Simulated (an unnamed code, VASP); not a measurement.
BN: VASP beside the unnamed code

```
CELL_PARAMETERS angstrom
2.51700 0.00000 0.00000
-1.25850 2.17979 0.00000
0.00000 0.00000 28.00000
ATOMIC_POSITIONS crystal
B 0.33333 0.66667 0.51530
N 0.66667 0.33333 0.48470
```

Alike in both runs: task single point; functional PBE; k mesh 12 × 12 × 1; occupations gaussian, width 0.02 eV; no spin polarisation.

```csv
,VASP,unnamed code
version,VASP 6.6.1,unnamed code
potentials or method,"VASP PAW PBE potentials, release 64 (B, N)","scalar-relativistic, plane waves, PAW"
plane-wave cutoff (eV),520,420
valence electrons in the cell,8,8
```

The unnamed code gave:

| Property | Result |
| --- | --- |
| gap on the k mesh at the Fermi level (eV) | none |
| rms of the force components (eV/Å) | 5.138 |

What did VASP give for the same quantities?

gap on the k mesh at the Fermi level (eV): none; rms of the force components (eV/Å): 5.149.

Atom by atom the forces differ by 0.011 eV/Å (rms over components). A gap of «none» marks a metal or a gap that the smearing closes. The unnamed code's warnings: xc potential rough in thin density.

Run times:

|  | VASP | unnamed code |
| --- | --- | --- |
| wall time | not given | 2.1 s |
| run on | 1 core | 1 thread |
| processor | Intel Xeon 8259CL | AMD EPYC 9R45 (Zen 5) |
| launch command | `mpirun -np 1 vasp_std > vasp.out` | `dft run input.yaml --threads 1 --pin off --max-ram 3072MiB --backend cpu --events-out ev --progress --plain --runs-dir out` |

Each time is that of a single run on a shared host, so it is rough. A time includes anything else that the run computed. The unnamed code was a development build. These times show the scale of the cost.
